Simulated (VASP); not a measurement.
# Mg9O8 (a cell with a defect) in VASP: single point with PBEsol

Aim: the single point of Mg9O8 (a cell with a defect) with PBEsol.

All numbers are computed with VASP 6.6.1; they aren't measurements. Logs are shortened: lines on timing, memory, paths and dates and some standing lists are left out, and cuts for length are marked.

## Step 1: The cell of the first run

The cell holds a defect, 17 atoms: a = 6.034 Å, b = 6.034 Å, c = 6.034 Å, α = 60.00°, β = 60.00°, γ = 60.00°.

## Step 2: Single point, PBEsol

Contents of INCAR:

```
PREC = Accurate ; ENCUT = 520
EDIFF = 1E-6 ; ISMEAR = 0
SIGMA = 0.05 ; LREAL = False
LASPH = True ; NELM = 120
ALGO = Normal ; ISIF = 2
LWAVE = False ; LCHARG = False
GGA = PS ; NBANDS = 47
GGA_COMPAT = False
```

Contents of KPOINTS:

```
Automatic mesh
0
Gamma
  2 2 2
```

Contents of POSCAR:

```
Mg9O8
1.0
    0.0000000000      4.2665000000      4.2665000000
    4.2665000000      0.0000000000      4.2665000000
    4.2665000000      4.2665000000      0.0000000000
Mg O
9 8
Direct
   -0.2151398101      0.0581277394      0.0602306340
    0.0244375952     -0.0100956287      0.5348107348
    0.0309751553      0.5340521505     -0.0189203094
    0.0153407946      0.5000263682      0.4974781437
    0.5559422243     -0.0440308215     -0.0384278683
    0.4776879175     -0.0093712645      0.5358273761
    0.4811304348      0.5348913629     -0.0184007969
    0.5273639986      0.4879759756      0.4861587953
    0.1264363061      1.0581084027      1.0597043244
    0.2868940584      0.2277296379      0.2280709012
    0.2956865112      0.2660664479      0.7236839330
    0.2996751436      0.7181685222      0.2602130552
    0.2976253369      0.7201018399      0.7125506856
    0.7641174265      0.2425606469      0.2598619477
    0.7435074417      0.2647431150      0.7239837103
    0.7507080745      0.7182728232      0.2585156451
    0.7781753193      0.7358947615      0.7356868628
```

Potentials or basis: VASP PAW PBE potentials, release 64 (Mg, O).

On the command line:

```console
$ cat potpaw_PBE.64/Mg/POTCAR potpaw_PBE.64/O/POTCAR > POTCAR
$ mpirun -np 1 vasp_std > vasp.out
```

OUTCAR:

```text
PREC = Accurate
   ENCUT = 520
   EDIFF = 1E-6
   ISMEAR = 0
   LREAL = False
   LASPH = True
   NELM = 120
   ISIF = 2
   GGA = PS

 ion  position               nearest neighbor table
   1  0.785  0.058  0.060-  15 1.84  16 1.84  14 1.94   9 2.06   5 2.16  10 2.45   7 2.47   6 2.47
                             2 2.90   3 2.92   4 3.21   4 3.24   2 3.58   3 3.59   8 3.66
   2  0.024  0.990  0.535-  13 1.96  15 2.02  17 2.16  10 2.16  14 2.29  12 2.33   9 2.46   3 2.72
                             5 2.73   6 2.74   1 2.90   4 2.95   8 3.02   8 3.05   4 3.10   6 3.29
   3  0.031  0.534  0.981-  13 1.96  16 2.01  17 2.14  10 2.17  11 2.24  14 2.38   9 2.46   7 2.72
                             2 2.72   5 2.73   1 2.92   4 2.97   8 3.00   8 3.06   4 3.08   2 3.31
   4  0.015  0.500  0.497-  17 2.02  12 2.15  16 2.16  11 2.17  15 2.17  10 2.31   6 2.94   2 2.95
                             7 2.97   3 2.97   8 3.02   8 3.02   3 3.08   7 3.08   2 3.10   6 3.11
   5  0.556  0.956  0.962-  17 1.90  16 2.12  12 2.13  15 2.15  11 2.16   9 2.16   1 2.16  10 2.30
                             2 2.73   6 2.73   3 2.73   7 2.73   8 3.00   8 3.05   3 3.35   7 3.35
   6  0.478  0.991  0.536-  13 1.96  11 2.02  17 2.16  10 2.16  14 2.30  16 2.35   1 2.47   7 2.72
                             5 2.73   2 2.74   9 2.89   4 2.94   8 3.02   8 3.05   4 3.11   2 3.29
   7  0.481  0.535  0.982-  13 1.96  12 2.01  17 2.14  10 2.17  15 2.25  14 2.40   1 2.47   6 2.72
                             3 2.72   5 2.73   9 2.91   4 2.97   8 3.00   8 3.06   4 3.08   3 3.31
   8  0.527  0.488  0.486-  12 1.94  16 1.94  11 1.94  15 1.94  13 1.96  14 2.01   3 3.00   5 3.00
                             7 3.00   6 3.02   2 3.02   4 3.02   4 3.02   2 3.05   6 3.05   5 3.05
   9  0.126  0.058  0.060-  11 1.84  12 1.84  14 1.94   1 2.06   5 2.16  10 2.46   3 2.46   2 2.46
                             6 2.89   7 2.91   4 3.22   4 3.24   6 3.59   7 3.60   8 3.65
  10  0.287  0.228  0.228-   6 2.16   2 2.16   7 2.17   3 2.17   5 2.30   4 2.31   1 2.45   9 2.46

  11  0.296  0.266  0.724-   9 1.84   8 1.94   6 2.02   5 2.16   4 2.17   3 2.24
  12  0.300  0.718  0.260-   9 1.84   8 1.94   7 2.01   5 2.13   4 2.15   2 2.33
  13  0.298  0.720  0.713-   8 1.96   3 1.96   2 1.96   7 1.96   6 1.96
  14  0.764  0.243  0.260-   9 1.94   1 1.94   8 2.01   2 2.29   6 2.30   3 2.38   7 2.40
  15  0.744  0.265  0.724-   1 1.84   8 1.94   2 2.02   5 2.15   4 2.17   7 2.25
  16  0.751  0.718  0.259-   1 1.84   8 1.94   3 2.01   5 2.12   4 2.16   6 2.35
  17  0.778  0.736  0.736-   5 1.90   4 2.02   7 2.14   3 2.14   2 2.16   6 2.16

  LATTYP: Found a face centered cubic cell.
 ALAT       =     8.5330000000

  Lattice vectors:

 A1 = (   0.0000000000,   4.2665000000,   4.2665000000)
 A2 = (   4.2665000000,   0.0000000000,   4.2665000000)
 A3 = (   4.2665000000,   4.2665000000,   0.0000000000)

Analysis of symmetry for initial positions (statically):
[... 152 lines left out ...]
   EFERMI =   0.00;   METHOD = LEGACY
   ISMEAR =     0;   SIGMA  =   0.05  broadening in eV -4-tet -1-fermi 0-gaus
   EFERMI_NEDOS =   21; number of points for ismear=-14 and -15
   IALGO  =     38    algorithm
   IMIX   =      4    mixing-type and parameters
     AMIX     =   0.40;   BMIX     =  1.00
     AMIX_MAG =   1.60;   BMIX_MAG =  1.00
  volume/ion in A,a.u.               =       9.14        61.66
  Fermi-wavevector in a.u.,A,eV,Ry     =   1.230763  2.325805 20.609796  1.514777
  Thomas-Fermi vector in A             =   2.365599
   LORBIT       =      0    0 simple, 1 ext, 2 COOP (PROOUT), +10 PAW based schemes
   GGA     = PS    functional components
   LHFCALC =     F    Hartree Fock is set to
   AEXX    =    0.0000 exact exchange contribution
   IVDW    =     0    specifies the selected vdW correction
   LEPSILON=     F    determine dielectric tensor
   LRPA    =     F    only Hartree local field effects (RPA)
 non-spin polarized calculation
 Gauss-broadening in eV      SIGMA  =   0.05
  energy-cutoff  :      520.00
  volume of cell :      155.33
 maximum number of plane-waves:      4279
 NGX is ok and might be reduce to    48

 number of electron      66.0000000 magnetization

 Free energy of the ion-electron system (eV)
  ---------------------------------------------------
  ext. energy  EPLUGINS =         0.00000000
  ---------------------------------------------------
  free energy    TOTEN  =       -88.40774100 eV

  energy without entropy =      -88.40772713  energy(sigma->0) =      -88.40773406

 E-fermi :   9.1494     XC(G=0): -11.4491

 val. band max:        9.0185384586   @ k =   0.0000   0.5000   0.5000
 cond. band min:       9.2762331659   @ k =   0.0000   0.0000   0.5000
 fundamental gap:      0.2576947073
 Fermi energy:         9.1494196747

 k-point     1 :       0.0000    0.0000    0.0000
  band No.  band energies     occupation
      1     -13.9806      2.00000
      2     -12.9360      2.00000
      3     -12.6862      2.00000
      4     -12.6521      2.00000
      5     -12.6295      2.00000
      6     -12.5685      2.00000
[... 373 lines left out ...]
     44      14.1126      0.00000
     45      14.1979      0.00000
 [bands above 45 left out]

------------------------ aborting loop because EDIFF is reached ----------------------------------------

  FORCE on cell =-STRESS in cart. coord.  units (eV):
  Direction    XX          YY          ZZ          XY          YZ          ZX
  --------------------------------------------------------------------------------------
  -------------------------------------------------------------------------------------
  Total       25.7534152     32.3098396     32.3299556      0.0665178      7.2578013      0.0899696
  in kB      265.6440946    333.2730063    333.4805007      0.6861251     74.8635491      0.9280279
  external PRESSURE =     310.7992005 kB  Pullay stress =       0.0000000 kB

 VOLUME and BASIS-vectors are now :
 -----------------------------------------------------------------------------
  energy-cutoff  :      520.00
  volume of cell :      155.33
      direct lattice vectors                 reciprocal lattice vectors
     0.000000000  4.266500000  4.266500000    -0.117192078  0.117192078  0.117192078
     4.266500000  0.000000000  4.266500000     0.117192078 -0.117192078  0.117192078
     4.266500000  4.266500000  0.000000000     0.117192078  0.117192078 -0.117192078

 POSITION                                       TOTAL-FORCE (eV/Angst)
 -----------------------------------------------------------------------------------
      0.50498      3.60558      3.59661         0.010021      0.045689      0.057812
      6.50520      2.38603      4.32769         0.007507      0.013260     -0.014837
      6.46431      4.31793      2.41069         0.009169     -0.014792      0.017409
      4.25585      2.18794      2.19881         0.021081     -0.001469     -0.004721
      8.18119      6.47447      6.45057         0.014858      0.000068     -0.009390
      6.51263      4.32416      6.26457        -0.006545      0.015769     -0.011313
[... 9 lines left out ...]
      4.16747      4.30585      6.26741        -0.002051      0.028972     -0.028888
      6.27850      6.45889      6.45978        -0.027696     -0.002277      0.000591
 -----------------------------------------------------------------------------------
    total drift:                                0.002980     -0.000100      0.000303

  FREE ENERGIE OF THE ION-ELECTRON SYSTEM (eV)
  ---------------------------------------------------
  free  energy   TOTEN  =       -88.4077409951 eV

  energy  without entropy=      -88.4077271274  energy(sigma->0) =      -88.40773406
```

stdout:

```text
POSCAR found type information on POSCAR MgO
 POSCAR found :  2 types and      17 ions
 scaLAPACK will be used
 -----------------------------------------------------------------------------
|                                                                             |
|                                                                             |
|     You have a (more or less) 'large supercell' and for larger cells it     |
|     might be more efficient to use real-space projection operators.         |
|     Therefore, try LREAL= Auto in the INCAR file.                           |
|     Mind: For very accurate calculation, you might also keep the            |
|     reciprocal projection scheme (i.e. LREAL=.FALSE.).                      |
|                                                                             |
 -----------------------------------------------------------------------------

 -----------------------------------------------------------------------------
|                                                                             |
|                                                                             |
|     You enforced a specific xc type in the INCAR file but a different       |
|     I HOPE YOU KNOW WHAT YOU ARE DOING!                                     |
|                                                                             |
 -----------------------------------------------------------------------------

 LDA part: xc-table for (Slater+PW92), standard interpolation
 POSCAR, INCAR and KPOINTS ok, starting setup
 FFT: planning ... GRIDC
 FFT: planning ... GRID_SOFT
 FFT: planning ... GRID
 WAVECAR not read
 entering main loop
```

Run time: 99 s. Hardware: 1 thread of Intel Xeon (Emerald Rapids), shared host; peak memory 0.33 GiB.

Results:

```
Free energy            : -88.4077 eV
Pressure               : 31.1 GPa
Largest force          : 0.080 eV/Å
Band gap on the k mesh : 0.26 eV
```

Forces on the atoms (eV/Å):
```
Mg   0.010  0.046  0.058
Mg   0.008  0.013 -0.015
Mg   0.009 -0.015  0.017
Mg   0.021 -0.001 -0.005
Mg   0.015  0.000 -0.009
Mg  -0.007  0.016 -0.011
Mg   0.001 -0.016  0.012
Mg   0.006  0.004 -0.001
Mg  -0.033 -0.051 -0.052
O   -0.007 -0.005 -0.001
O   -0.018 -0.016  0.035
O   -0.012  0.031 -0.007
O    0.016  0.005  0.005
O    0.038 -0.002 -0.022
O   -0.017 -0.035  0.023
O   -0.002  0.029 -0.029
O   -0.028 -0.002  0.001
```

Caveat: the k points lie up to 0.64 Å⁻¹ apart; the PAW data sets were made with another functional, which shifts forces and pressure a little.
